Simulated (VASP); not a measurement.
# KCaZn4 (P6/mmm) in VASP: single point with PBE

Aim: the single point of KCaZn4 with PBE.

All numbers are computed with VASP 6.6.1; they aren't measurements. Logs are shortened: lines on timing, memory, paths and dates and some standing lists are left out, and cuts for length are marked.

**1. The cell of the first run**

It takes space group P6/mmm (No. 191, hexagonal). The conventional cell has a = 4.613 Å, b = 4.613 Å, c = 8.410 Å, α = 90.00°, β = 90.00°, γ = 120.00°. Within 4.9 Å of K (site symmetry 6/mmm) lie 12 Zn at 3.73 Å and 2 Ca at 4.21 Å and 6 K at 4.61 Å. Ca (site symmetry 6/mmm) has 12 Zn at 3.10 Å and 2 K at 4.21 Å within 4.3 Å. Zn (site symmetry 3m) has 4 Zn at 2.66 to 3.19 Å and 3 Ca at 3.10 Å within 3.5 Å.

**2. Single point, PBE**

INCAR reads:

```
SYSTEM = KCaZn4
  PREC = Accurate
  ENCUT = 520
  EDIFF = 1E-6
  ISMEAR = 0
  SIGMA = 0.1
  LREAL = .FALSE.
  LASPH = .TRUE.
  NELM = 100
  ALGO = Fast
  ISIF = 2
  LWAVE = .FALSE.
  LCHARG = .FALSE.
  GGA = PE
  NBANDS = 42
```

KPOINTS reads:

```
Automatic mesh
0
G
  12 12 4
  0 0 0
```

POSCAR reads:

```
KCaZn4
1.0
    4.6132076359      0.0000000000      0.0000000000
   -2.3066038179      3.9951550056      0.0000000000
    0.0000000000      0.0000000000      8.4104963793
K Ca Zn
1 1 4
Direct
    0.0000000000      0.0000000000      0.0000000000
    0.0000000000      0.0000000000      0.5000000000
    0.6666666667      0.3333333333      0.6896583693
    0.6666666667      0.3333333333      0.3103416307
    0.3333333333      0.6666666667      0.6896583693
    0.3333333333      0.6666666667      0.3103416307
```

Potentials or basis: VASP PAW PBE potentials, release 64 (K_sv, Ca_sv, Zn).

Run with:

```bash
cat potpaw_PBE.64/K_sv/POTCAR potpaw_PBE.64/Ca_sv/POTCAR potpaw_PBE.64/Zn/POTCAR > POTCAR
mpirun -np 1 vasp_std > vasp.out
```

OUTCAR:

```text
SYSTEM = KCaZn4
   PREC = Accurate
   ENCUT = 520
   EDIFF = 1E-6
   ISMEAR = 0
   LREAL = .FALSE.
   LASPH = .TRUE.
   NELM = 100
   ISIF = 2
   GGA = PE

 ion  position               nearest neighbor table
   1  0.000  0.000  0.000-
   2  0.000  0.000  0.500-   3 3.10   4 3.10   5 3.10   6 3.10   5 3.10   6 3.10   3 3.10   4 3.10
                             3 3.10   4 3.10   5 3.10   6 3.10
   3  0.667  0.333  0.690-   5 2.66   5 2.66   5 2.66   2 3.10   2 3.10   2 3.10
   4  0.667  0.333  0.310-   6 2.66   6 2.66   6 2.66   2 3.10   2 3.10   2 3.10
   5  0.333  0.667  0.690-   3 2.66   3 2.66   3 2.66   2 3.10   2 3.10   2 3.10
   6  0.333  0.667  0.310-   4 2.66   4 2.66   4 2.66   2 3.10   2 3.10   2 3.10

  LATTYP: Found a hexagonal cell.
 ALAT       =     4.6132076359
 C/A-ratio  =     1.8231341494

  Lattice vectors:

 A1 = (   4.6132076359,   0.0000000000,   0.0000000000)
 A2 = (  -2.3066038179,   3.9951550056,   0.0000000000)
 A3 = (   0.0000000000,   0.0000000000,   8.4104963793)

Analysis of symmetry for initial positions (statically):
=====================================================================
 Subroutine PRICEL returns:
 Original cell was already a primitive cell.

 Routine SETGRP: Setting up the symmetry group for a
 hexagonal supercell.

 Subroutine GETGRP returns: Found 24 space group operations
 (whereof 24 operations were pure point group operations)
 out of a pool of 24 trial point group operations.

The static configuration has the point symmetry D_6h.

Analysis of symmetry for dynamics (positions and initial velocities):
=====================================================================
 Subroutine PRICEL returns:
 Original cell was already a primitive cell.

 Routine SETGRP: Setting up the symmetry group for a
 hexagonal supercell.

 Subroutine GETGRP returns: Found 24 space group operations
 (whereof 24 operations were pure point group operations)
 out of a pool of 24 trial point group operations.

The dynamic configuration has the point symmetry D_6h.

 Subroutine INISYM returns: Found 24 space group operations
 (whereof 24 operations are pure point group operations),
 and found     1 'primitive' translations

----------------------------------------------------------------------------------------

                                     Primitive cell

  volume of cell :     155.0095

  direct lattice vectors                    reciprocal lattice vectors
     4.613207636  0.000000000  0.000000000     0.216768912  0.125151590  0.000000000
    -2.306603818  3.995155006  0.000000000     0.000000000  0.250303179  0.000000000
     0.000000000  0.000000000  8.410496379     0.000000000  0.000000000  0.118899046

  length of vectors
     4.613207636  4.613207636  8.410496379     0.250303179  0.250303179  0.118899046

  position of ions in fractional coordinates (direct lattice)
     0.000000000  0.000000000  0.000000000
     0.000000000  0.000000000  0.500000000
     0.666666667  0.333333333  0.689658369
     0.666666667  0.333333333  0.310341631
     0.333333333  0.666666667  0.689658369
     0.333333333  0.666666667  0.310341631

  ion indices of the primitive-cell ions
   primitive index   ion index
                 1           1
                 2           2
                 3           3
                 4           4
                 5           5
                 6           6

----------------------------------------------------------------------------------------

 KPOINTS: Automatic mesh

Automatic generation of k-mesh.
 Grid dimensions read from file:
 generate k-points for:   12   12    4

 Generating k-lattice:

  Cartesian coordinates                     Fractional coordinates (reciprocal lattice)
     0.018064076  0.010429299  0.000000000     0.083333333  0.000000000  0.000000000
     0.000000000  0.020858598  0.000000000     0.000000000  0.083333333  0.000000000
     0.000000000  0.000000000  0.029724762     0.000000000  0.000000000  0.250000000

  Length of vectors
     0.020858598  0.020858598  0.029724762

  Shift w.r.t. Gamma in fractional coordinates (k-lattice)
     0.000000000  0.000000000  0.000000000

 Subroutine IBZKPT returns following result:
 ===========================================

 Found     57 irreducible k-points:

 Following reciprocal coordinates:
            Coordinates               Weight
  0.000000  0.000000  0.000000      1.000000
  0.083333  0.000000  0.000000      6.000000
  0.166667  0.000000  0.000000      6.000000
  0.250000 -0.000000  0.000000      6.000000
  0.333333  0.000000  0.000000      6.000000
  0.416667  0.000000  0.000000      6.000000
[... 16 lines left out ...]
  0.250000 -0.000000  0.250000     12.000000
  0.333333  0.000000  0.250000     12.000000
 [... further k-points ...]
   k-points           NKPTS =     57   k-points in BZ     NKDIM =     57   number of bands    NBANDS=     42
   number of dos      NEDOS =    301   number of ions     NIONS =      6
   total plane-waves  NPLWV =  82944
   dimension x,y,z NGX =    36 NGY =   36 NGZ =   64
   dimension x,y,z NGXF=    72 NGYF=   72 NGZF=  128
   ions per type =               1   1   4
   NGX,Y,Z   is equivalent  to a cutoff of  12.97, 12.97, 12.65 a.u.
   NGXF,Y,Z  is equivalent  to a cutoff of  25.95, 25.95, 25.30 a.u.
 SYSTEM =  KCaZn4
   PREC   = accura    normal or accurate (medium, high low for compatibility)
   ISTART =      0    job   : 0-new  1-cont  2-samecut
   ICHARG =      2    charge: 1-file 2-atom 10-const
   ISPIN  =      1    spin polarized calculation?
   LNONCOLLINEAR =      F non collinear calculations
   LSORBIT =      F    spin-orbit coupling
   LASPH  =      T    aspherical Exc in radial PAW
   ENCUT  =  520.0 eV  38.22 Ry    6.18 a.u.   8.58  8.58 15.64*2*pi/ulx,y,z
   NELM   =    100;   NELMIN=  2; NELMDL= -5     # of ELM steps
   EDIFF  = 0.1E-05   stopping-criterion for ELM
   LREAL  =      F    real-space projection
   EDIFFG = 0.1E-04   stopping-criterion for IOM
   NSW    =      0    number of steps for IOM
   IBRION =     -1    ionic relax: 0-MD 1-quasi-New 2-CG
   NFREE  =      0    steps in history (QN), initial steepest desc. (CG)
   ISIF   =      2    stress and relaxation
   ISYM   =      2    0-nonsym 1-usesym 2-fastsym
   POTIM  = 0.5000    time-step for ionic-motion
   TEBEG  =    0.0;   TEEND  =   0.0 temperature during run
   PSTRESS=    0.0 pullay stress
   NELECT =      67.0000    total number of electrons
   NUPDOWN=      -1.0000    fix difference up-down
   EMIN   =  10.00;   EMAX   =-10.00  energy-range for DOS
   EFERMI =   0.00;   METHOD = LEGACY
   ISMEAR =     0;   SIGMA  =   0.10  broadening in eV -4-tet -1-fermi 0-gaus
   EFERMI_NEDOS =   21; number of points for ismear=-14 and -15
   IALGO  =     68    algorithm
   IMIX   =      4    mixing-type and parameters
     AMIX     =   0.40;   BMIX     =  1.00
     AMIX_MAG =   1.60;   BMIX_MAG =  1.00
  volume/ion in A,a.u.               =      25.83       174.34
  Fermi-wavevector in a.u.,A,eV,Ry     =   1.237790  2.339084 20.845818  1.532124
  Thomas-Fermi vector in A             =   2.372343
   LORBIT       =      0    0 simple, 1 ext, 2 COOP (PROOUT), +10 PAW based schemes
   GGA     = PE    functional components
   LHFCALC =     F    Hartree Fock is set to
   AEXX    =    0.0000 exact exchange contribution
   IVDW    =     0    specifies the selected vdW correction
   LEPSILON=     F    determine dielectric tensor
   LRPA    =     F    only Hartree local field effects (RPA)
 non-spin polarized calculation
 RMM-DIIS sequential band-by-band and
 Gauss-broadening in eV      SIGMA  =   0.10
  energy-cutoff  :      520.00
  volume of cell :      155.01
 maximum number of plane-waves:      4201
 NGX is ok and might be reduce to    36

 number of electron      67.0000044 magnetization

 Free energy of the ion-electron system (eV)
  ---------------------------------------------------
  ext. energy  EPLUGINS =         0.00000000
  ---------------------------------------------------
  free energy    TOTEN  =        -8.03423876 eV

  energy without entropy =       -8.01753154  energy(sigma->0) =       -8.02588515

 E-fermi :   1.4167     XC(G=0):  -8.8589

 val. band max:        1.3886115226   @ k =   0.5000  -0.0000   0.0000
 cond. band min:       1.4168420285   @ k =   0.3333   0.1667   0.2500
 fundamental gap:      0.0282305060
 Fermi energy:         1.4166813156

 k-point     1 :       0.0000    0.0000    0.0000
  band No.  band energies     occupation
      1     -39.5925      2.00000
      2     -29.5940      2.00000
      3     -20.6466      2.00000
      4     -20.6347      2.00000
      5     -20.6347      2.00000
      6     -13.0912      2.00000
[... 34 lines left out ...]
     41       5.1469      0.00000
     42       5.8793      0.00000

 k-point     2 :       0.0833    0.0000    0.0000
  band No.  band energies     occupation
      1     -39.5925      2.00000
      2     -29.5937      2.00000
      3     -20.6463      2.00000
      4     -20.6366      2.00000
      5     -20.6352      2.00000
      6     -13.0960      2.00000
[... 34 lines left out ...]
     41       5.1680      0.00000
     42       5.5720      0.00000

 k-point     3 :       0.1667    0.0000    0.0000
  band No.  band energies     occupation
      1     -39.5923      2.00000
      2     -29.5931      2.00000
      3     -20.6454      2.00000
      4     -20.6418      2.00000
      5     -20.6364      2.00000
      6     -13.1092      2.00000
[... 34 lines left out ...]
     41       5.2797      0.00000
     42       5.5657      0.00000

 k-point     4 :       0.2500   -0.0000    0.0000
  band No.  band energies     occupation
      1     -39.5920      2.00000
      2     -29.5922      2.00000
      3     -20.6488      2.00000
      4     -20.6443      2.00000
      5     -20.6380      2.00000
      6     -13.1271      2.00000
[... 844 lines left out ...]
     41       5.1959      0.00000
     42       5.4236      0.00000

 k-point    23 :       0.2500   -0.0000    0.2500
  band No.  band energies     occupation
      1     -39.5920      2.00000
      2     -29.5922      2.00000
      3     -20.6488      2.00000
      4     -20.6442      2.00000
      5     -20.6380      2.00000
      6     -13.1271      2.00000
[... 34 lines left out ...]
     41       5.4393      0.00000
     42       5.9612      0.00000

 k-point    24 :       0.3333    0.0000    0.2500
  band No.  band energies     occupation
      1     -39.5917      2.00000
      2     -29.5913      2.00000
      3     -20.6557      2.00000
      4     -20.6431      2.00000
      5     -20.6397      2.00000
      6     -13.1448      2.00000
[... 34 lines left out ...]
     41       5.3132      0.00000
     42       6.1211      0.00000

 [... further k-points ...]

------------------------ aborting loop because EDIFF is reached ----------------------------------------

  FORCE on cell =-STRESS in cart. coord.  units (eV):
  Direction    XX          YY          ZZ          XY          YZ          ZX
  --------------------------------------------------------------------------------------
  -------------------------------------------------------------------------------------
  Total        0.1955354      0.1955354      0.1288664      0.0000000     -0.0000000      0.0000000
  in kB        2.0210525      2.0210525      1.3319627      0.0000000     -0.0000000      0.0000000
  external PRESSURE =       1.7913559 kB  Pullay stress =       0.0000000 kB

 VOLUME and BASIS-vectors are now :
 -----------------------------------------------------------------------------
  energy-cutoff  :      520.00
  volume of cell :      155.01
      direct lattice vectors                 reciprocal lattice vectors
     4.613207636  0.000000000  0.000000000     0.216768912  0.125151590  0.000000000
    -2.306603818  3.995155006  0.000000000     0.000000000  0.250303179  0.000000000
     0.000000000  0.000000000  8.410496379     0.000000000  0.000000000  0.118899046

 POSITION                                       TOTAL-FORCE (eV/Angst)
 -----------------------------------------------------------------------------------
      0.00000      0.00000      0.00000        -0.000000     -0.000000      0.000000
      0.00000      0.00000      4.20525        -0.000000     -0.000000      0.000000
      2.30660      1.33172      5.80037        -0.000000      0.000000      0.004880
      2.30660      1.33172      2.61013        -0.000000      0.000000     -0.004880
     -0.00000      2.66344      5.80037         0.000000     -0.000000      0.004880
     -0.00000      2.66344      2.61013         0.000000     -0.000000     -0.004880
 -----------------------------------------------------------------------------------
    total drift:                               -0.000000      0.000000     -0.000000

  FREE ENERGIE OF THE ION-ELECTRON SYSTEM (eV)
  ---------------------------------------------------
  free  energy   TOTEN  =        -8.0342387580 eV

  energy  without entropy=       -8.0175315448  energy(sigma->0) =       -8.02588515
```

It took 17 min on 1 thread of Intel Xeon Platinum 8375C at 2.90GHz (Ice Lake), shared host; peak memory 0.48 GiB.

What came out:

```
Free energy            : -8.0342 eV
Pressure               : 0.2 GPa
Largest force          : 0.005 eV/Å
Band gap on the k mesh : zero (an odd number of electrons rules out a gap without spin polarisation)
```

Forces on the atoms (eV/Å):
```
K    0.000  0.000  0.000
Ca   0.000  0.000  0.000
Zn   0.000  0.000  0.005
Zn   0.000  0.000 -0.005
Zn   0.000  0.000  0.005
Zn   0.000  0.000 -0.005
```

Levels at points of the mesh, in eV from the Fermi level:
```tsv
k point	band 29	band 30	band 31	band 32	band 33	band 34	band 35	band 36	band 37	band 38
(0.00, 0.00, 0.00)	-6.79	-5.15	-2.24	0.44	0.44	1.70	2.23	2.53	2.53	2.77
(0.50, 0.00, 0.00)	-5.00	-4.31	-3.93	-2.50	-0.03	0.12	0.20	0.21	1.52	2.64
(0.00, 0.00, 0.50)	-6.80	-5.48	-1.21	0.25	0.49	0.49	1.76	2.54	2.54	2.61
(0.50, 0.00, 0.50)	-4.99	-4.20	-3.98	-2.80	0.07	0.26	0.49	0.72	1.72	2.36
```

The gap in the log of VASP goes by the Fermi energy; the results here count the filled bands.